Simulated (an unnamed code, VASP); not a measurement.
# AgI in VASP and in the unnamed code

```
Ag I
1.0
     0.00000    3.28857    3.28857
     3.28857    0.00000    3.28857
     3.28857    3.28857    0.00000
Ag I
1 1
Direct
  0.00000 0.00000 0.00000
  0.25000 0.25000 0.25000
```

Alike in both runs: task single point; functional PBE-based screened hybrid with a share of 0.4 of exact exchange and HFSCREEN = 0.2078; k mesh 4 × 4 × 4; no spin polarisation.

```csv
,VASP,unnamed code
version,VASP 6.6.1,unnamed code
potentials or method,"VASP PAW PBE potentials, release 64 (Ag, I)",plane waves
plane-wave cutoff (eV),400,420
occupations,"gaussian, width 0.01 eV",fixed
valence electrons in the cell,18,36
```

The unnamed code gave:

```
gap on the k mesh at the Fermi level (eV) : 3.23
pressure (GPa)                            : 0.6
```

Question: What did VASP give for the same quantities?

Answer: gap on the k mesh at the Fermi level (eV): 3.19; pressure (GPa): 0.3.

VASP's potentials were made for PBE, not for PBE-based screened hybrid. VASP's potentials hold 18 valence electrons a cell and the unnamed code's 36, so a difference there can come from the potentials and not from the codes. The unnamed code's warnings: stress exchange threshold loose, stress scf threshold loose.

Neither program's run includes spin-orbit coupling.

Time and hardware:

|  | VASP | unnamed code |
| --- | --- | --- |
| wall time | not given | 18 s |
| run on | 1 core | 4 threads |
| processor | AMD EPYC 7R13 (Zen 3) | Arm Neoverse N1 |
| launch command | `mpirun -np 1 vasp_std > vasp.out` | `dft run input.yaml --threads 4 --pin off --max-ram 3686MiB --backend cpu --events-out ev --progress --plain --runs-dir out` |

Each time is that of a single run on a shared host, so it is rough. A time includes anything else that the run computed. The unnamed code was a development build. These times show the scale of the cost.
